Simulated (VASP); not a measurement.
A run of VASP 6.6.1 is set up as follows.

Contents of INCAR:

```
ALGO = Normal
DIPOL = 0.5 0.5 0.357
EDIFF = 1E-7
EDIFFG = -0.003
ENCUT = 450
GGA = PE
GGA_COMPAT = False
IBRION = 2
IDIPOL = 3
ISIF = 2
ISMEAR = 0
IVDW = 12
LASPH = True
LCHARG = False
LDIPOL = True
LREAL = False
LWAVE = False
NELM = 120
NELMDL = -8
NELMIN = 4
NSW = 40
PREC = Accurate
SIGMA = 0.05
```

Contents of KPOINTS:

```
k-points
0
Gamma
  6 6 1
```

The input POSCAR:

```
InSb
1.0
    4.6453220953      0.0000000000      0.0000000000
   -2.3226610477      4.0229669433      0.0000000000
    0.0000000000      0.0000000000     19.0491157136
In Sb
2 2
Selective dynamics
Direct
    0.3333333333      0.6666666667      0.2839514075  F F T
    0.8888888889      0.4444444444      0.4769357677  F F T
    0.6666666667      0.3333333333      0.2362314381  F F F
    0.5555555556      0.7777777778      0.4319017427  F F T
```

Potentials or basis: VASP PAW PBE potentials, release 64 (In_d, Sb).

Launch:

```sh
$ cat potpaw_PBE.64/In_d/POTCAR potpaw_PBE.64/Sb/POTCAR > POTCAR
$ mpirun -np 1 vasp_std > vasp.out
```

Question: What does it give for the dispersion energy per atom?

Answer: -0.222 eV.

Question: What does it give for the band gap on the k mesh?

Answer: Zero (bands 18 and 19 overlap by 0.14 eV).

Question: Predict the energy gained by relaxing.

Answer: 0.6 meV/atom.

Final structure:
```yaml
crystal:
  lattice:
    - [4.64532, 0.00000, 0.00000]
    - [-2.32266, 4.02297, 0.00000]
    - [0.00000, 0.00000, 19.04912]
  atoms:
    - { symbol: In, position: [0.33333, 0.66667, 0.28433] }
    - { symbol: In, position: [0.88889, 0.44444, 0.47788] }
    - { symbol: Sb, position: [0.66667, 0.33333, 0.23623] }
    - { symbol: Sb, position: [0.55556, 0.77778, 0.43459] }
```

Caveat: the cell differs from its parent crystal (layers slid over each other); spin-orbit coupling is left out, which moves the levels of the heavy elements.

Cost: the PBE+D3(BJ) relaxation behind this (4 atoms in its input) took 24 min of wall time on one MPI rank of Intel Xeon 8259CL. The host was shared, so the time is rough.
